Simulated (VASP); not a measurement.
# Sn3Se (Pm-3m) in VASP: a series of runs

Runs on Sn3Se. Level: PBE+D3(BJ). Tasks: relaxation of cell and atoms, single point.

Program: VASP 6.6.1. These are calculated values, not measurements. Logs are shortened: lines on timing, memory, paths and dates and some standing lists are left out, and cuts for length are marked.

### Step 1. The cell of the first run

Symmetry: Pm-3m, No. 221, cubic system. The conventional cell has a = 4.550 Å, b = 4.550 Å, c = 4.550 Å, α = 90.00°, β = 90.00°, γ = 90.00°. Within 4.2 Å of Se (site symmetry m-3m) lie 12 Sn at 3.22 Å. Within 4.2 Å of Sn (site symmetry 4/mmm) lie 4 Se at 3.22 Å and 8 Sn at 3.22 Å.

### Step 2. Relaxation of cell and atoms, PBE+D3(BJ)

File INCAR:

```
PREC = Accurate
ENCUT = 500
EDIFF = 1E-7
ISMEAR = 0
SIGMA = 0.05
LREAL = F
LASPH = T
NELM = 120
ALGO = Normal
ISIF = 3
LWAVE = F
LCHARG = F
GGA = PE
IVDW = 12
IBRION = 2
NSW = 80
EDIFFG = -0.02
GGA_COMPAT = F
NELMIN = 4
```

File KPOINTS:

```
Automatic mesh
0
Gamma
  5 5 5
```

File POSCAR:

```
Sn3Se
1.0
    4.5500000000      0.0000000000      0.0000000000
    0.0000000000      4.5500000000      0.0000000000
    0.0000000000      0.0000000000      4.5500000000
Se Sn
1 3
Direct
    0.0000000000      0.0000000000      0.0000000000
    0.0000000000      0.5000000000      0.5000000000
    0.5000000000      0.0000000000      0.5000000000
    0.5000000000      0.5000000000      0.0000000000
```

Potentials or basis: VASP PAW PBE potentials, release 64 (Se, Sn_d).

The run is started by

```bash
> cat potpaw_PBE.64/Se/POTCAR potpaw_PBE.64/Sn_d/POTCAR > POTCAR
> mpirun -np 1 vasp_std > vasp.out
```

OUTCAR:

```text
PREC = Accurate
   ENCUT = 500
   EDIFF = 1E-7
   ISMEAR = 0
   LREAL = F
   LASPH = T
   NELM = 120
   ISIF = 3
   GGA = PE
   IVDW = 12
   IBRION = 2
   NSW = 80
   EDIFFG = -0.02
   NELMIN = 4
 IVDW          = 12

 ion  position               nearest neighbor table
   1  0.000  0.000  0.000-   2 3.22   3 3.22   4 3.22   2 3.22   3 3.22   2 3.22   4 3.22   2 3.22
                             3 3.22   4 3.22   3 3.22   4 3.22
   2  0.000  0.500  0.500-   1 3.22   3 3.22   4 3.22   1 3.22   4 3.22   1 3.22   3 3.22   1 3.22
                             3 3.22   4 3.22   4 3.22   3 3.22
   3  0.500  0.000  0.500-   1 3.22   2 3.22   4 3.22   1 3.22   4 3.22   2 3.22   4 3.22   4 3.22
                             1 3.22   2 3.22   1 3.22   2 3.22
   4  0.500  0.500  0.000-   1 3.22   2 3.22   3 3.22   2 3.22   3 3.22   1 3.22   3 3.22   3 3.22
                             1 3.22   2 3.22   2 3.22   1 3.22

  LATTYP: Found a simple cubic cell.
 ALAT       =     4.5500000000

  Lattice vectors:

 A1 = (   4.5500000000,   0.0000000000,   0.0000000000)
 A2 = (   0.0000000000,   4.5500000000,   0.0000000000)
 A3 = (   0.0000000000,   0.0000000000,   4.5500000000)

Analysis of symmetry for initial positions (statically):
=====================================================================
 Subroutine PRICEL returns:
 Original cell was already a primitive cell.

 Routine SETGRP: Setting up the symmetry group for a
 simple cubic supercell.

 Subroutine GETGRP returns: Found 48 space group operations
 (whereof 48 operations were pure point group operations)
 out of a pool of 48 trial point group operations.

The static configuration has the point symmetry O_h .

Analysis of symmetry for dynamics (positions and initial velocities):
=====================================================================
 Subroutine PRICEL returns:
 Original cell was already a primitive cell.

 Routine SETGRP: Setting up the symmetry group for a
 simple cubic supercell.

 Subroutine GETGRP returns: Found 48 space group operations
 (whereof 48 operations were pure point group operations)
 out of a pool of 48 trial point group operations.

The dynamic configuration has the point symmetry O_h .

 Subroutine INISYM returns: Found 48 space group operations
 (whereof 48 operations are pure point group operations),
 and found     1 'primitive' translations

----------------------------------------------------------------------------------------

                                     Primitive cell

  volume of cell :      94.1964

  direct lattice vectors                    reciprocal lattice vectors
     4.550000000  0.000000000  0.000000000     0.219780220  0.000000000  0.000000000
     0.000000000  4.550000000  0.000000000     0.000000000  0.219780220  0.000000000
     0.000000000  0.000000000  4.550000000     0.000000000  0.000000000  0.219780220

  length of vectors
     4.550000000  4.550000000  4.550000000     0.219780220  0.219780220  0.219780220

  position of ions in fractional coordinates (direct lattice)
     0.000000000  0.000000000  0.000000000
     0.000000000  0.500000000  0.500000000
     0.500000000  0.000000000  0.500000000
     0.500000000  0.500000000  0.000000000

  ion indices of the primitive-cell ions
   primitive index   ion index
                 1           1
                 2           2
                 3           3
                 4           4

----------------------------------------------------------------------------------------

 KPOINTS: Automatic mesh

Automatic generation of k-mesh.
 Grid dimensions read from file:
 generate k-points for:    5    5    5

 Generating k-lattice:

  Cartesian coordinates                     Fractional coordinates (reciprocal lattice)
     0.043956044  0.000000000  0.000000000     0.200000000  0.000000000  0.000000000
     0.000000000  0.043956044  0.000000000     0.000000000  0.200000000  0.000000000
     0.000000000  0.000000000  0.043956044     0.000000000  0.000000000  0.200000000

  Length of vectors
     0.043956044  0.043956044  0.043956044

  Shift w.r.t. Gamma in fractional coordinates (k-lattice)
     0.000000000  0.000000000  0.000000000

 Subroutine IBZKPT returns following result:
 ===========================================

 Found     10 irreducible k-points:

 Following reciprocal coordinates:
            Coordinates               Weight
  0.000000  0.000000  0.000000      1.000000
  0.200000  0.000000  0.000000      6.000000
  0.400000  0.000000  0.000000      6.000000
  0.200000  0.200000  0.000000     12.000000
  0.400000  0.200000  0.000000     24.000000
  0.400000  0.400000  0.000000     12.000000
  0.200000  0.200000  0.200000      8.000000
  0.400000  0.200000  0.200000     24.000000
  0.400000  0.400000  0.200000     24.000000
  0.400000  0.400000  0.400000      8.000000
   k-points           NKPTS =     10   k-points in BZ     NKDIM =     10   number of bands    NBANDS=     28
   number of dos      NEDOS =    301   number of ions     NIONS =      4
   total plane-waves  NPLWV =  46656
   dimension x,y,z NGX =    36 NGY =   36 NGZ =   36
   dimension x,y,z NGXF=    72 NGYF=   72 NGZF=   72
   ions per type =               1   3
   NGX,Y,Z   is equivalent  to a cutoff of  13.15, 13.15, 13.15 a.u.
   NGXF,Y,Z  is equivalent  to a cutoff of  26.31, 26.31, 26.31 a.u.
 SYSTEM =  unknown system
   PREC   = accura    normal or accurate (medium, high low for compatibility)
   ISTART =      0    job   : 0-new  1-cont  2-samecut
   ICHARG =      2    charge: 1-file 2-atom 10-const
   ISPIN  =      1    spin polarized calculation?
   LNONCOLLINEAR =      F non collinear calculations
   LSORBIT =      F    spin-orbit coupling
   LASPH  =      T    aspherical Exc in radial PAW
   ENCUT  =  500.0 eV  36.75 Ry    6.06 a.u.   8.30  8.30  8.30*2*pi/ulx,y,z
   NELM   =    120;   NELMIN=  4; NELMDL= -5     # of ELM steps
   EDIFF  = 0.1E-06   stopping-criterion for ELM
   LREAL  =      F    real-space projection
   EDIFFG = -.2E-01   stopping-criterion for IOM
   NSW    =     80    number of steps for IOM
   IBRION =      2    ionic relax: 0-MD 1-quasi-New 2-CG
   NFREE  =      1    steps in history (QN), initial steepest desc. (CG)
   ISIF   =      3    stress and relaxation
   ISYM   =      2    0-nonsym 1-usesym 2-fastsym
   POTIM  = 0.5000    time-step for ionic-motion
   TEBEG  =    0.0;   TEEND  =   0.0 temperature during run
   PSTRESS=    0.0 pullay stress
   NELECT =      48.0000    total number of electrons
   NUPDOWN=      -1.0000    fix difference up-down
   EMIN   =  10.00;   EMAX   =-10.00  energy-range for DOS
   EFERMI =   0.00;   METHOD = LEGACY
   ISMEAR =     0;   SIGMA  =   0.05  broadening in eV -4-tet -1-fermi 0-gaus
   EFERMI_NEDOS =   21; number of points for ismear=-14 and -15
   IALGO  =     38    algorithm
   IMIX   =      4    mixing-type and parameters
     AMIX     =   0.40;   BMIX     =  1.00
     AMIX_MAG =   1.60;   BMIX_MAG =  1.00
  volume/ion in A,a.u.               =      23.55       158.92
  Fermi-wavevector in a.u.,A,eV,Ry     =   1.307607  2.471019 23.263726  1.709836
  Thomas-Fermi vector in A             =   2.438330
   LORBIT       =      0    0 simple, 1 ext, 2 COOP (PROOUT), +10 PAW based schemes
   GGA     = PE    functional components
   LHFCALC =     F    Hartree Fock is set to
   AEXX    =    0.0000 exact exchange contribution
   IVDW    =    12    specifies the selected vdW correction
   LEPSILON=     F    determine dielectric tensor
   LRPA    =     F    only Hartree local field effects (RPA)
 conjugate gradient relaxation of ions
 non-spin polarized calculation
 Gauss-broadening in eV      SIGMA  =   0.05
  energy-cutoff  :      500.00
  volume of cell :       94.20
 maximum number of plane-waves:      2408
 NGX is ok and might be reduce to    36

--------------------------------------- Ionic step        1  -------------------------------------------

 number of electron      48.0000040 magnetization

 Free energy of the ion-electron system (eV)
  ---------------------------------------------------
  ext. energy  EPLUGINS =         0.00000000
  ---------------------------------------------------
  free energy    TOTEN  =       -14.50183974 eV

  energy without entropy =      -14.49491347  energy(sigma->0) =      -14.49837660

------------------------ aborting loop because EDIFF is reached ----------------------------------------

 Edisp (eV)   -1.70533

 E8    (eV) :    -0.7910

  FORCE on cell =-STRESS in cart. coord.  units (eV):
  Direction    XX          YY          ZZ          XY          YZ          ZX
  --------------------------------------------------------------------------------------
  -------------------------------------------------------------------------------------
  Total       3.41206     3.41206     3.41206    -0.00000     0.00000     0.00000
  in kB      58.03544    58.03544    58.03544    -0.00000     0.00000     0.00000
  external pressure =       58.04 kB  Pullay stress =        0.00 kB
[... 65 lines left out ...]
  energy  without entropy=      -16.3435766031  energy(sigma->0) =      -16.34451376

--------------------------------------- Ionic step        3  -------------------------------------------

 number of electron      47.9999953 magnetization

 Free energy of the ion-electron system (eV)
  ---------------------------------------------------
  ext. energy  EPLUGINS =         0.00000000
  ---------------------------------------------------
  free energy    TOTEN  =       -14.80292468 eV

  energy without entropy =      -14.79865165  energy(sigma->0) =      -14.80078816

 E-fermi :   7.5670     XC(G=0): -10.3158

 val. band max:        7.5233274167   @ k =   0.4000   0.2000   0.2000
 cond. band min:       7.5845067236   @ k =   0.4000   0.0000   0.0000
 fundamental gap:      0.0611793069
 Fermi energy:         7.5670333987

 k-point     1 :       0.0000    0.0000    0.0000
  band No.  band energies     occupation
      1     -14.2083      2.00000
      2     -14.2083      2.00000
      3     -14.2083      2.00000
      4     -14.1858      2.00000
      5     -14.1858      2.00000
      6     -14.1505      2.00000
[... 334 lines left out ...]
  FREE ENERGIE OF THE ION-ELECTRON SYSTEM (eV)
  ---------------------------------------------------
  free  energy   TOTEN  =       -16.3577115868 eV

  energy  without entropy=      -16.3534385519  energy(sigma->0) =      -16.35557507

 reached required accuracy - stopping structural energy minimisation
```

Run time: 64 s. Hardware: 1 thread of Intel Xeon (Emerald Rapids), shared host; peak memory 0.22 GiB.

Results:

* Free energy: -16.3577 eV
* Relaxed volume: 25.82 Å³/atom
* Relaxed cell: a = 4.692 Å, b = 4.692 Å, c = 4.692 Å, α = 90.00°, β = 90.00°, γ = 90.00°
* Space group after relaxing (to 0.1 Å): Pm-3m (No. 221)
* Energy gained by relaxing: 37.6 meV/atom
* Ionic steps: 3
* Pressure after relaxing: 0.1 GPa
* Band gap on the k mesh: zero (bands 24 and 25 overlap by 1.57 eV)
* Dispersion energy per atom: -0.389 eV

Step by step:
| step | energy change (eV) | largest force (eV/Å) | pressure (GPa) | volume (Å³) |
| --- | --- | --- | --- | --- |
| 1 | 0.0000 | 0.0000 | 5.80 | 94.20 |
| 2 | -0.1383 | 0.0000 | -1.34 | 106.31 |
| 3 | -0.1505 | 0.0000 | 0.06 | 103.28 |

Final structure:
```
Se Sn
1.0
     4.69175    0.00000    0.00000
     0.00000    4.69175    0.00000
     0.00000    0.00000    4.69175
Se Sn
1 3
Direct
  0.00000 0.00000 0.00000
  0.00000 0.50000 0.50000
  0.50000 0.00000 0.50000
  0.50000 0.50000 0.00000
```

Caveat: spin-orbit coupling is left out, which moves the levels of the heavy elements.

### Step 3. Single point, PBE+D3(BJ)

This run uses another cell than the first one, of 26.24 Å³/atom.

File INCAR:

```
SYSTEM = Sn3Se
PREC = Accurate ; ENCUT = 500
EDIFF = 1E-6 ; ISMEAR = 0
SIGMA = 0.05 ; LREAL = .FALSE.
LASPH = .TRUE. ; NELM = 120
ALGO = Normal ; ISIF = 2
LWAVE = .FALSE. ; LCHARG = .FALSE.
GGA = PE ; IVDW = 12
NBANDS = 32 ; GGA_COMPAT = .FALSE.
```

File KPOINTS:

```
regular mesh
0
G
  5 5 5
  0 0 0
```

File POSCAR:

```
Sn3Se
1.0
    4.7169370080      0.0000000000      0.0000000000
    0.0000000000      4.7169370080      0.0000000000
    0.0000000000      0.0000000000      4.7169370080
Se Sn
1 3
Direct
    0.0000000000      0.0000000000      0.0000000000
    0.0000000000      0.5000000000      0.5000000000
    0.5000000000      0.0000000000      0.5000000000
    0.5000000000      0.5000000000      0.0000000000
```

Potentials or basis: VASP PAW PBE potentials, release 64 (Se, Sn_d).

The run is started by

```bash
> cat potpaw_PBE.64/Se/POTCAR potpaw_PBE.64/Sn_d/POTCAR > POTCAR
> mpirun -np 1 vasp_std > vasp.out
```

Wall time 36 s (1 thread of Intel Xeon 8481C, shared host); peak memory 0.21 GiB.

It converged, with:

| Quantity | Value |
| --- | --- |
| Free energy | -16.3567 eV |
| Pressure | -0.7 GPa |
| Band gap on the k mesh | zero (bands 24 and 25 overlap by 1.53 eV) |
| Dispersion energy per atom | -0.383 eV |

Levels at points of the mesh, in eV from the Fermi level:
```csv
k point,band 20,band 21,band 22,band 23,band 24,band 25,band 26,band 27,band 28,band 29
"(0.00, 0.00, 0.00)",-4.33,-4.33,-4.33,0.02,0.02,0.02,2.35,2.35,2.35,4.30
```

Caveat: spin-orbit coupling is left out, which moves the levels of the heavy elements.

The gap in the log of VASP goes by the Fermi energy; the results here count the filled bands.